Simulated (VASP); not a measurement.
GaN (v_r2.b), 2 atoms in the cell. The cell holds a slab with vacuum, 2 atoms: a = 3.151 Å, b = 3.151 Å, c = 21.340 Å, α = 90.00°, β = 90.00°, γ = 120.00°. 

```yaml
Program: VASP 6.6.1
Task: single point
Functional: PBEsol
Dispersion: D3(BJ)
Potentials_or_basis: VASP PAW PBE potentials, release 64 (Ga_d, N)
Cutoff: 520 eV
k_mesh: 12 × 12 × 1
Occupations: gaussian, width 0.04 eV
Spin: no spin polarisation
Dipole_correction: yes
Further_INCAR_settings: ALGO = Normal; EDIFF = 1e-06; NBANDS = 16; NELMDL = -8
```

Potentials or basis: VASP PAW PBE potentials, release 64 (Ga_d, N).

Launch:

```sh
$ cat potpaw_PBE.64/Ga_d/POTCAR potpaw_PBE.64/N/POTCAR > POTCAR
$ mpirun -np 1 vasp_std > vasp.out
```

Hardware: 1 thread of Intel(R) Xeon(R) Platinum 8559C (Emerald Rapids) (shared host).

Problem. How long does it take, and how much memory?

Solution. It took 2 min on 1 thread of Intel(R) Xeon(R) Platinum 8559C (Emerald Rapids), with other jobs on the host, peak memory 0.3 GiB. Counts: scf iterations 52, k points 19.
